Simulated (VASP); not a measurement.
A run of VASP 6.6.1 is set up as follows.

Contents of INCAR:

```
SYSTEM = MgO
PREC     = Accurate       ! precision mode
ENCUT    = 600            ! plane-wave cutoff, eV
EDIFF    = 1E-6           ! SCF threshold, eV
ISMEAR   = 0              ! smearing method
SIGMA    = 0.1            ! smearing width, eV
LREAL    = .FALSE.        ! projectors in reciprocal space
LASPH    = .TRUE.         ! aspherical terms in the spheres
NELM     = 120            ! most SCF steps
ALGO     = Normal         ! electronic algorithm
ISIF     = 2              ! what is computed and relaxed
LWAVE    = .FALSE.        ! write WAVECAR
LCHARG   = .FALSE.        ! write CHGCAR
GGA      = PS             ! functional
NBANDS   = 11             ! bands
GGA_COMPAT= .FALSE.
```

The input KPOINTS:

```
regular mesh
0
G
  8 8 8
  0 0 0
```

File POSCAR:

```
MgO
1.0
    0.0000000000      2.0893578868      2.0893578868
    2.0893578868      0.0000000000      2.0893578868
    2.0893578868      2.0893578868      0.0000000000
Mg O
1 1
Direct
    0.0000000000      0.0000000000      0.0000000000
    0.5000000000      0.5000000000      0.5000000000
```

Potentials or basis: VASP PAW PBE potentials, release 64 (Mg, O).

The run is started by

```bash
$ cat potpaw_PBE.64/Mg/POTCAR potpaw_PBE.64/O/POTCAR > POTCAR
$ mpirun -np 1 vasp_std > vasp.out
```

(1) What does it give for the pressure?

(2) What does it give for the band gap on the k mesh?

Results:

(1) 3.5 GPa.

(2) 4.87 eV.

Caveat: the cell stands under pressure; the PAW data sets were made with another functional, which shifts forces and pressure a little.

The PBEsol single point behind this (2 atoms in its input) took 6.3 s (wall time) on one MPI rank of Intel Xeon 8481C. The host was shared with other jobs, which can slow a run.
